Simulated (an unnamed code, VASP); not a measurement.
This is a calculation of ZrO2 for VASP 6.6.1.

The input INCAR:

```
SYSTEM = ZrO2
PREC = Accurate
ENCUT = 600
EDIFF = 1E-6
ISMEAR = -1
SIGMA = 0.05
LREAL = .False.
LASPH = .True.
NELM = 120
ALGO = Normal
ISIF = 2
LWAVE = .False.
LCHARG = .False.
GGA = PE
NBANDS = 60
GGA_COMPAT = .False.
```

File KPOINTS:

```
Automatic mesh
0
Gamma
  4 4 4
  0 0 0
```

POSCAR

```
ZrO2
1.0
    5.1487000000     -0.1029740000      0.0000000000
   -0.1040460000      5.2023000000      0.0000000000
   -0.8477618041      0.0169552361      5.2551587544
Zr O
4 8
Direct
    0.2762000000      0.4603000000      0.7090000000
    0.7238000000      0.9603000000      0.7910000000
    0.7238000000      0.5397000000      0.2910000000
    0.2762000000      0.0397000000      0.2090000000
    0.0694000000      0.1685000000      0.8463000000
    0.9306000000      0.6685000000      0.6537000000
    0.9306000000      0.8315000000      0.1537000000
    0.0694000000      0.3315000000      0.3463000000
    0.4490000000      0.7441000000      0.9792000000
    0.5510000000      0.2441000000      0.5208000000
    0.5510000000      0.2559000000      0.0208000000
    0.4490000000      0.7559000000      0.4792000000
```

Potentials or basis: VASP PAW PBE potentials, release 64 (Zr_sv, O).

The run is started by

```bash
$ cat potpaw_PBE.64/Zr_sv/POTCAR potpaw_PBE.64/O/POTCAR > POTCAR
$ mpirun -np 1 vasp_std > vasp.out
```

Q: Translate it to the unnamed code. Potentials there: unnamed-code PAW.

A: As run (the cutoff follows the program's own potentials):

input.yaml

```yaml
crystal:
  lattice:
    - [5.1487, -0.102974, 0.0]
    - [-0.104046, 5.2023, 0.0]
    - [-0.8477618041, 0.0169552361, 5.2551587544]
  atoms:
    - { symbol: Zr, position: [0.2762, 0.4603, 0.709] }
    - { symbol: Zr, position: [0.7238, 0.9603, 0.791] }
    - { symbol: Zr, position: [0.7238, 0.5397, 0.291] }
    - { symbol: Zr, position: [0.2762, 0.0397, 0.209] }
    - { symbol: O, position: [0.0694, 0.1685, 0.8463] }
    - { symbol: O, position: [0.9306, 0.6685, 0.6537] }
    - { symbol: O, position: [0.9306, 0.8315, 0.1537] }
    - { symbol: O, position: [0.0694, 0.3315, 0.3463] }
    - { symbol: O, position: [0.449, 0.7441, 0.9792] }
    - { symbol: O, position: [0.551, 0.2441, 0.5208] }
    - { symbol: O, position: [0.551, 0.2559, 0.0208] }
    - { symbol: O, position: [0.449, 0.7559, 0.4792] }
hamiltonian:
  xc: pbe
  pseudopotentials: { kind: paw }
kpoints:
  mp_grid: { grid: [4, 4, 4] }
scf:
  occupations: { method: fermi_dirac, width: 0.05 }
output:
  forces: true
  stress: true
  eigenvalues: true
```

Potentials or basis: unnamed-code PAW.

Launch:

```console
$ dft run input.yaml --threads 4 --pin off --max-ram 11264MiB --backend cpu --events-out ev --progress --plain --runs-dir out
```

Both were run:

|  | VASP | unnamed code | unnamed code less VASP |
| --- | --- | --- | --- |
| gap on the k mesh at the Fermi level (eV) | 3.66 | 3.67 | +0.005 |
| least direct gap on the mesh (eV) | 3.73 | 3.74 | +0.005 |
| pressure (GPa) | 5.5 | 5.4 | -0.12 |
| traceless stress, the component that is largest in VASP (GPa) | 6.58 | 6.50 | -0.082 |
| rms of the force components (eV/Å) | 0.196 | 0.193 | -0.0023 |

Atom by atom the forces differ by 0.008 eV/Å (rms over components). With one functional, cell and mesh, what is left measures potentials, basis and numerics.

How long it took:

- unnamed code: 4 s of wall time on 4 threads of an Arm Neoverse V2, started by `dft run input.yaml --threads 4 --pin off --max-ram 11264MiB --backend cpu --events-out ev --progress --plain --runs-dir out`.

Each time is that of a single run on a shared host, so it is rough. A run may also have computed things that aren't shown. The unnamed code was a development build. These times show the scale of the cost.
